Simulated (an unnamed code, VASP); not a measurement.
# One calculation of LiSi16, two programs

```
Si Li
1.0
     0.00000    5.43000    5.43000
     5.43000    0.00000    5.43000
     5.43000    5.43000    0.00000
Si Li
16 1
Direct
  0.99188 0.00266 0.00337
  0.12355 0.12651 0.12727
  0.00119 0.99677 0.50168
  0.12352 0.12652 0.62400
  0.00118 0.50092 0.99751
  0.12353 0.62326 0.12724
  0.00118 0.50093 0.50165
  0.12514 0.62488 0.62562
  0.50293 0.00265 0.00345
  0.62518 0.12489 0.12570
  0.50290 0.00265 0.49240
  0.62678 0.12652 0.62408
  0.50292 0.49160 0.00339
  0.62678 0.62327 0.12727
  0.49702 0.50093 0.50168
  0.62678 0.62325 0.62401
  0.37517 0.87489 0.87567
```

Alike in both runs: functional PBEsol; k mesh 2 × 2 × 2; occupations gaussian, width 0.05 eV; collinear spin.

The unnamed code relaxed the structure, and its values are those at the end. VASP's run is a single point on that final structure, the one shown.

|  | VASP | unnamed code |
| --- | --- | --- |
| version | VASP 6.6.1 | unnamed code |
| potentials or method | VASP PAW PBE potentials, release 64 (Si, Li_sv) | scalar-relativistic, plane waves, PAW |
| plane-wave cutoff (eV) | 650 | 420 |
| valence electrons in the cell | 67 | 67 |

|  | VASP | unnamed code | unnamed code less VASP |
| --- | --- | --- | --- |
| net moment per atom (μB) | 0.00 | 0.00 | 0.000 |

VASP's potentials were made for PBE, not for PBEsol. The unnamed code's warnings: seeded moment not kept.

The k mesh is coarse, so the values compare programs but aren't converged.

Cost of the runs:

- unnamed code: 26 s of wall time on 2 threads of an Intel Xeon 6975P-C (Granite Rapids), started by `dft run input.yaml --threads 2 --pin off --max-ram 5120MiB --backend cpu --events-out ev --progress --plain --runs-dir out`.

Each run was timed once on a shared host, so it is rough. The unnamed code's time covers its whole relaxation, of 5 steps. The unnamed code was a development build. These times show the scale of the cost.
